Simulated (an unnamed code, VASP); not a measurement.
ZrNb2N3 in VASP and in the unnamed code

```
CELL_PARAMETERS angstrom
3.23346 0.00000 0.00000
-1.61673 2.80026 0.00000
0.00000 0.00000 7.41956
ATOMIC_POSITIONS crystal
Zr 0.00000 0.00000 0.00000
Nb 0.66667 0.33333 0.34455
Nb 0.33333 0.66667 0.65545
N 0.00000 0.00000 0.50000
N 0.66667 0.33333 0.82651
N 0.33333 0.66667 0.17349
```

Change from the starting cell: species swapped into the Li3LaAs2 type (P-3m1, No. 164).

Alike in both runs: task single point; functional PBE; k mesh 6 × 6 × 4; occupations gaussian, width 0.1 eV; no spin polarisation.

|  | VASP | unnamed code |
| --- | --- | --- |
| version | VASP 6.6.1 | unnamed code |
| potentials or method | VASP PAW PBE potentials, release 64 (Zr_sv, Nb_sv, N), cutoff 600 eV | scalar-relativistic, plane waves, PAW |
| valence electrons in the cell | 53 | 53 |

|  | VASP | unnamed code | unnamed code less VASP |
| --- | --- | --- | --- |
| gap on the k mesh at the Fermi level (eV) | none | none | - |
| pressure (GPa) | 0.7 | 1.0 | +0.35 |
| traceless stress, the component that is largest in VASP (GPa) | 6.80 | 6.77 | -0.027 |
| rms of the force components (eV/Å) | 0.203 | 0.203 | +0.0002 |

Atom by atom the forces differ by 0.010 eV/Å (rms over components). A gap of «none» marks a metal or a gap that the smearing closes. With one functional, cell and mesh, what is left measures potentials, basis and numerics.

The k mesh is coarse, so the values compare programs but aren't converged.

Cost of the runs:

|  | VASP | unnamed code |
| --- | --- | --- |
| wall time | not given | 1.4 s |
| run on | 1 core | 1 thread |
| processor | Intel Xeon 6975P-C (Granite Rapids) | Intel Xeon 6975P-C (Granite Rapids) |
| launch command | `mpirun -np 1 vasp_std > vasp.out` | `dft run input.yaml --threads 1 --pin off --max-ram 2560MiB --backend cpu --events-out ev --progress --plain --runs-dir out` |

Each time is that of a single run on a host shared with other jobs, which can slow it. A run may also have computed things that aren't shown. The unnamed code was a development build. These times show the scale of the cost.
